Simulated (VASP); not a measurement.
KBr:

```
K Br
1.0
     0.00000    3.50729    3.50729
     3.50729    0.00000    3.50729
     3.50729    3.50729    0.00000
K Br
1 1
Direct
  0.00000 0.00000 0.00000
  0.25000 0.25000 0.25000
```

| Item | Value |
| --- | --- |
| Program | VASP 6.6.1 |
| Task | relaxation of cell and atoms |
| Functional | PBE |
| Potentials or basis | VASP PAW PBE potentials, release 64 (K_sv, Br) |
| Cutoff | 600 eV |
| k mesh | 6 × 6 × 6 |
| Occupations | fermi-dirac, width 0.02 eV |
| Spin | no spin polarisation |

At the start: pressure 2.5 GPa; volume 43.14 Å³/atom.

Task: Where does the relaxation end?

Result: Over 6 steps the energy falls by 56.2 meV/atom and the volume is 51.67 Å³/atom (+19.8 %); space group F-43m (No. 216, to 0.1 Å) before and after.

Step by step:
```
step  energy change (eV)  largest force (eV/Å)  pressure (GPa)  volume (Å³)
   1              0.0000                0.0000            2.51        86.29
   2             -0.0901                0.0000            0.94        94.99
   3             -0.1114                0.0000            0.18       101.41
   4             -0.1124                0.0000            0.02       103.09
   5             -0.1124                0.0000           -0.02       103.44
   6             -0.1124                0.0000           -0.01       103.35
```

Final structure:
```cif
data_structure
_symmetry_space_group_name_H-M 'P 1'
_symmetry_Int_Tables_number 1
_cell_length_a 5.2675
_cell_length_b 5.2675
_cell_length_c 5.2675
_cell_angle_alpha 60.000
_cell_angle_beta 60.000
_cell_angle_gamma 60.000
_cell_volume 103.35
loop_
_atom_site_label
_atom_site_type_symbol
_atom_site_fract_x
_atom_site_fract_y
_atom_site_fract_z
_atom_site_occupancy
K1 K 0.00000 0.00000 0.00000 1
Br1 Br 0.25000 0.25000 0.25000 1
```

Caveat: the volume moved by over 15 % at a fixed basis, so the end points are rough; the structure was generated, so it needn't be the stable form of KBr.

The PBE cell relaxation behind this (2 atoms in its input) needed 2.2 min on one MPI rank of Intel Xeon 6975P-C (Granite Rapids). The command was `mpirun -np 1 vasp_std > vasp.out`. The host was shared with other jobs, which can slow a run.
